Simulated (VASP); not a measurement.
# MgO (Fm-3m) in VASP: further runs

Runs on MgO. Level: PBEsol. Tasks: single point, relaxation of the atoms.

Program: VASP 6.6.1. These are calculated values, not measurements. Logs are shortened: lines on timing, memory, paths and dates and some standing lists are left out, and cuts for length are marked.

## Step 1: The cell of the first run

The structure is cubic, space group Fm-3m (No. 225). Conventional cell: a = 4.173 Å, b = 4.173 Å, c = 4.173 Å, α = 90.00°, β = 90.00°, γ = 90.00°. Mg (site symmetry m-3m) has 6 O at 2.09 Å within 2.8 Å. Within 2.8 Å of O (site symmetry m-3m) lie 6 Mg at 2.09 Å.

## Step 2: Single point, PBEsol (strained cell)

The input, INCAR:

```
SYSTEM = MgO
ALGO = Normal
EDIFF = 1E-6
ENCUT = 600
GGA = PS
GGA_COMPAT = .FALSE.
ISIF = 2
ISMEAR = 0
LASPH = .TRUE.
LCHARG = .FALSE.
LREAL = .FALSE.
LWAVE = .FALSE.
NBANDS = 11
NELM = 120
PREC = Accurate
SIGMA = 0.02
```

The input, KPOINTS:

```
k-points
0
G
  8 8 8
  0 0 0
```

The input, POSCAR:

```
MgO
1.0
    0.0000000000      2.0863043003      2.0863043003
    2.0863043003      0.0000000000      2.0863043003
    2.0863043003      2.0863043003      0.0000000000
Mg O
1 1
Direct
    0.0000000000      0.0000000000      0.0000000000
    0.5000000000      0.5000000000      0.5000000000
```

Potentials or basis: VASP PAW PBE potentials, release 64 (Mg, O).

Launch:

```bash
$ cat potpaw_PBE.64/Mg/POTCAR potpaw_PBE.64/O/POTCAR > POTCAR
$ mpirun -np 1 vasp_std > vasp.out
```

OUTCAR:

```text
SYSTEM = MgO
   EDIFF = 1E-6
   ENCUT = 600
   GGA = PS
   ISIF = 2
   ISMEAR = 0
   LASPH = .TRUE.
   LREAL = .FALSE.
   NELM = 120
   PREC = Accurate

 ion  position               nearest neighbor table
   1  0.000  0.000  0.000-   2 2.09   2 2.09   2 2.09   2 2.09   2 2.09   2 2.09
   2  0.500  0.500  0.500-   1 2.09   1 2.09   1 2.09   1 2.09   1 2.09   1 2.09

  LATTYP: Found a face centered cubic cell.
 ALAT       =     4.1726086006

  Lattice vectors:

 A1 = (   0.0000000000,   2.0863043003,   2.0863043003)
 A2 = (   2.0863043003,   0.0000000000,   2.0863043003)
 A3 = (   2.0863043003,   2.0863043003,   0.0000000000)

Analysis of symmetry for initial positions (statically):
=====================================================================
 Subroutine PRICEL returns:
 Original cell was already a primitive cell.

 Routine SETGRP: Setting up the symmetry group for a
 face centered cubic supercell.

 Subroutine GETGRP returns: Found 48 space group operations
 (whereof 48 operations were pure point group operations)
 out of a pool of 48 trial point group operations.

The static configuration has the point symmetry O_h .

Analysis of symmetry for dynamics (positions and initial velocities):
=====================================================================
 Subroutine PRICEL returns:
 Original cell was already a primitive cell.

 Routine SETGRP: Setting up the symmetry group for a
 face centered cubic supercell.

 Subroutine GETGRP returns: Found 48 space group operations
 (whereof 48 operations were pure point group operations)
 out of a pool of 48 trial point group operations.

The dynamic configuration has the point symmetry O_h .

 Subroutine INISYM returns: Found 48 space group operations
 (whereof 48 operations are pure point group operations),
 and found     1 'primitive' translations

----------------------------------------------------------------------------------------

                                     Primitive cell

  volume of cell :      18.1620

  direct lattice vectors                    reciprocal lattice vectors
     0.000000000  2.086304300  2.086304300    -0.239658232  0.239658232  0.239658232
     2.086304300  0.000000000  2.086304300     0.239658232 -0.239658232  0.239658232
     2.086304300  2.086304300  0.000000000     0.239658232  0.239658232 -0.239658232

  length of vectors
     2.950479837  2.950479837  2.950479837     0.415100234  0.415100234  0.415100234

  position of ions in fractional coordinates (direct lattice)
[... 87 lines left out ...]
   POTIM  = 0.5000    time-step for ionic-motion
   TEBEG  =    0.0;   TEEND  =   0.0 temperature during run
   PSTRESS=    0.0 pullay stress
   NELECT =       8.0000    total number of electrons
   NUPDOWN=      -1.0000    fix difference up-down
   EMIN   =  10.00;   EMAX   =-10.00  energy-range for DOS
   EFERMI =   0.00;   METHOD = LEGACY
   ISMEAR =     0;   SIGMA  =   0.02  broadening in eV -4-tet -1-fermi 0-gaus
   EFERMI_NEDOS =   21; number of points for ismear=-14 and -15
   IALGO  =     38    algorithm
   IMIX   =      4    mixing-type and parameters
     AMIX     =   0.40;   BMIX     =  1.00
     AMIX_MAG =   1.60;   BMIX_MAG =  1.00
  volume/ion in A,a.u.               =       9.08        61.28
  Fermi-wavevector in a.u.,A,eV,Ry     =   1.245615  2.353871 21.110212  1.551557
  Thomas-Fermi vector in A             =   2.379829
   LORBIT       =      0    0 simple, 1 ext, 2 COOP (PROOUT), +10 PAW based schemes
   GGA     = PS    functional components
   LHFCALC =     F    Hartree Fock is set to
   AEXX    =    0.0000 exact exchange contribution
   IVDW    =     0    specifies the selected vdW correction
   LEPSILON=     F    determine dielectric tensor
   LRPA    =     F    only Hartree local field effects (RPA)
 non-spin polarized calculation
 Gauss-broadening in eV      SIGMA  =   0.02
  energy-cutoff  :      600.00
  volume of cell :       18.16
 maximum number of plane-waves:       620
   NGX = 11   NGY = 11   NGZ = 11

 number of electron       8.0000002 magnetization

 Free energy of the ion-electron system (eV)
  ---------------------------------------------------
  ext. energy  EPLUGINS =         0.00000000
  ---------------------------------------------------
  free energy    TOTEN  =       -12.50819147 eV

  energy without entropy =      -12.50819147  energy(sigma->0) =      -12.50819147

 E-fermi :   3.4193     XC(G=0): -11.4473

 val. band max:        3.2806048842   @ k =   0.0000   0.0000   0.0000
 cond. band min:       8.1939044212   @ k =   0.0000   0.0000   0.0000
 fundamental gap:      4.9132995371
 Fermi energy:         3.4192549587

 k-point     1 :       0.0000    0.0000    0.0000
  band No.  band energies     occupation
      1     -14.0734      2.00000
      2       3.2806      2.00000
      3       3.2806      2.00000
      4       3.2806      2.00000
      5       8.1939      0.00000
      6      19.0710      0.00000
      7      19.0710      0.00000
      8      19.0710      0.00000
      9      22.9882      0.00000
     10      24.9057      0.00000
     11      24.9057      0.00000
[... 309 lines left out ...]
 k-point    24 :      -0.3750    0.2500    0.1250
  band No.  band energies     occupation
      1     -12.5241      2.00000
      2      -0.8898      2.00000
      3       1.2483      2.00000
      4       2.2408      2.00000
      5      13.0114      0.00000
      6      15.6236      0.00000
      7      16.9691      0.00000
      8      20.3988      0.00000
      9      23.9912      0.00000
     10      25.5855      0.00000
     11      29.7587      0.00000

 [... further k-points ...]

------------------------ aborting loop because EDIFF is reached ----------------------------------------

  FORCE on cell =-STRESS in cart. coord.  units (eV):
  Direction    XX          YY          ZZ          XY          YZ          ZX
  --------------------------------------------------------------------------------------
  -------------------------------------------------------------------------------------
  Total        0.4855904      0.4855904      0.4855904      0.0000000      0.0000000     -0.0000000
  in kB       42.8368674     42.8368674     42.8368674      0.0000000      0.0000000     -0.0000000
  external PRESSURE =      42.8368674 kB  Pullay stress =       0.0000000 kB

 VOLUME and BASIS-vectors are now :
 -----------------------------------------------------------------------------
  energy-cutoff  :      600.00
  volume of cell :       18.16
      direct lattice vectors                 reciprocal lattice vectors
     0.000000000  2.086304300  2.086304300    -0.239658232  0.239658232  0.239658232
     2.086304300  0.000000000  2.086304300     0.239658232 -0.239658232  0.239658232
     2.086304300  2.086304300  0.000000000     0.239658232  0.239658232 -0.239658232

 POSITION                                       TOTAL-FORCE (eV/Angst)
 -----------------------------------------------------------------------------------
      0.00000      0.00000      0.00000         0.000000     -0.000000      0.000000
      2.08630      2.08630      2.08630        -0.000000      0.000000     -0.000000
 -----------------------------------------------------------------------------------
    total drift:                               -0.000000     -0.000000      0.000000

  FREE ENERGIE OF THE ION-ELECTRON SYSTEM (eV)
  ---------------------------------------------------
  free  energy   TOTEN  =       -12.5081914701 eV

  energy  without entropy=      -12.5081914701  energy(sigma->0) =      -12.50819147
```

stdout:

```text
POSCAR found type information on POSCAR MgO
 POSCAR found :  2 types and       2 ions
 scaLAPACK will be used
 -----------------------------------------------------------------------------
|                                                                             |
|                                                                             |
|     You enforced a specific xc type in the INCAR file but a different       |
|     I HOPE YOU KNOW WHAT YOU ARE DOING!                                     |
|                                                                             |
 -----------------------------------------------------------------------------

 LDA part: xc-table for (Slater+PW92), standard interpolation
 POSCAR, INCAR and KPOINTS ok, starting setup
 FFT: planning ... GRIDC
 FFT: planning ... GRID_SOFT
 FFT: planning ... GRID
 WAVECAR not read
 entering main loop
```

Wall time 13 s (1 thread of Intel Xeon 8481C, shared host); peak memory 0.14 GiB.

Results:

```yaml
Free_energy: -12.5082 eV
Pressure: 4.3 GPa
Band_gap_on_the_k_mesh: 4.91 eV
```

Caveat: the cell differs from its parent crystal (strained cell); the cell stands under pressure; the PAW data sets were made with another functional, which shifts forces and pressure a little.

## Step 3: Relaxation of the atoms, PBEsol (strained cell)

The input, INCAR:

```
SYSTEM = MgO
  PREC = Accurate
  ENCUT = 520
  EDIFF = 1E-7
  ISMEAR = 0
  SIGMA = 0.02
  LREAL = .False.
  LASPH = .True.
  NELM = 120
  ALGO = Normal
  ISIF = 2
  LWAVE = .False.
  LCHARG = .False.
  GGA = PS
  IBRION = 2
  NSW = 60
  EDIFFG = -0.002
  GGA_COMPAT = .False.
  NELMIN = 4
```

The input, KPOINTS:

```
regular mesh
0
Gamma
  8 8 8
  0 0 0
```

POSCAR is that of step 2.

Potentials or basis: VASP PAW PBE potentials, release 64 (Mg, O).

Launch:

```bash
$ cat potpaw_PBE.64/Mg/POTCAR potpaw_PBE.64/O/POTCAR > POTCAR
$ mpirun -np 1 vasp_std > vasp.out
```

OUTCAR:

```text
SYSTEM = MgO
   PREC = Accurate
   ENCUT = 520
   EDIFF = 1E-7
   ISMEAR = 0
   LREAL = .False.
   LASPH = .True.
   NELM = 120
   ISIF = 2
   GGA = PS
   IBRION = 2
   NSW = 60
   EDIFFG = -0.002
   NELMIN = 4

 ion  position               nearest neighbor table
   1  0.000  0.000  0.000-   2 2.09   2 2.09   2 2.09   2 2.09   2 2.09   2 2.09
   2  0.500  0.500  0.500-   1 2.09   1 2.09   1 2.09   1 2.09   1 2.09   1 2.09
[... 458 lines left out ...]

------------------------ aborting loop because EDIFF is reached ----------------------------------------

  FORCE on cell =-STRESS in cart. coord.  units (eV):
  Direction    XX          YY          ZZ          XY          YZ          ZX
  --------------------------------------------------------------------------------------
  -------------------------------------------------------------------------------------
  Total        0.5124839      0.5124839      0.5124839      0.0000000      0.0000000     -0.0000000
  in kB       45.2093109     45.2093109     45.2093109      0.0000000      0.0000000     -0.0000000
  external PRESSURE =      45.2093109 kB  Pullay stress =       0.0000000 kB

 VOLUME and BASIS-vectors are now :
 -----------------------------------------------------------------------------
  energy-cutoff  :      520.00
  volume of cell :       18.16
      direct lattice vectors                 reciprocal lattice vectors
     0.000000000  2.086304300  2.086304300    -0.239658232  0.239658232  0.239658232
     2.086304300  0.000000000  2.086304300     0.239658232 -0.239658232  0.239658232
     2.086304300  2.086304300  0.000000000     0.239658232  0.239658232 -0.239658232

 POSITION                                       TOTAL-FORCE (eV/Angst)
 -----------------------------------------------------------------------------------
      0.00000      0.00000      0.00000        -0.000000     -0.000000      0.000000
      2.08630      2.08630      2.08630         0.000000      0.000000      0.000000
 -----------------------------------------------------------------------------------
    total drift:                               -0.000000     -0.000000      0.000000

  FREE ENERGIE OF THE ION-ELECTRON SYSTEM (eV)
  ---------------------------------------------------
  free  energy   TOTEN  =       -12.5050482901 eV

  energy  without entropy=      -12.5050482901  energy(sigma->0) =      -12.50504829

 reached required accuracy - stopping structural energy minimisation
```

OSZICAR:

```text
N       E                     dE             d eps       ncg     rms          rms(c)
DAV:   1     0.871308060012E+01    0.87131E+01   -0.47911E+03   552   0.872E+02
DAV:   2    -0.136739103032E+02   -0.22387E+02   -0.21570E+02   576   0.135E+02
DAV:   3    -0.138981662733E+02   -0.22426E+00   -0.22426E+00   552   0.147E+01
DAV:   4    -0.138985353491E+02   -0.36908E-03   -0.36908E-03   624   0.544E-01
DAV:   5    -0.138985355343E+02   -0.18522E-06   -0.18522E-06   576   0.102E-02    0.670E+00
DAV:   6    -0.125423076279E+02    0.13562E+01   -0.85908E+00   464   0.207E+01    0.219E+00
DAV:   7    -0.125181003997E+02    0.24207E-01   -0.33858E-02   480   0.240E+00    0.127E+00
DAV:   8    -0.125050823229E+02    0.13018E-01   -0.18701E-02   464   0.212E+00    0.136E-01
DAV:   9    -0.125050082004E+02    0.74123E-04   -0.28643E-04   664   0.153E-01    0.699E-02
DAV:  10    -0.125050482945E+02   -0.40094E-04   -0.49780E-05   472   0.788E-02    0.343E-03
DAV:  11    -0.125050482399E+02    0.54611E-07   -0.13619E-06   640   0.884E-03    0.175E-03
DAV:  12    -0.125050482901E+02   -0.50158E-07   -0.61431E-08   280   0.276E-03
   1 F= -.12505048E+02 E0= -.12505048E+02  d E =-.125050E+02
```

Wall time 5 s (1 thread of Intel Xeon 8481C, shared host); peak memory 0.14 GiB.

Results:

```yaml
Free_energy: -12.5050 eV
Pressure_after_relaxing: 4.5 GPa
Band_gap_on_the_k_mesh: 4.91 eV
```

Final structure:
```xyz
2
Lattice="0.0000 2.0863 2.0863 2.0863 0.0000 2.0863 2.0863 2.0863 0.0000" Properties=species:S:1:pos:R:3 pbc="T T T"
Mg    0.0000    0.0000    0.0000
O     2.0863    2.0863    2.0863
```

Caveat: the cell differs from its parent crystal (strained cell); the relaxation stopped at its first step, so nothing moved; the PAW data sets were made with another functional, which shifts forces and pressure a little.
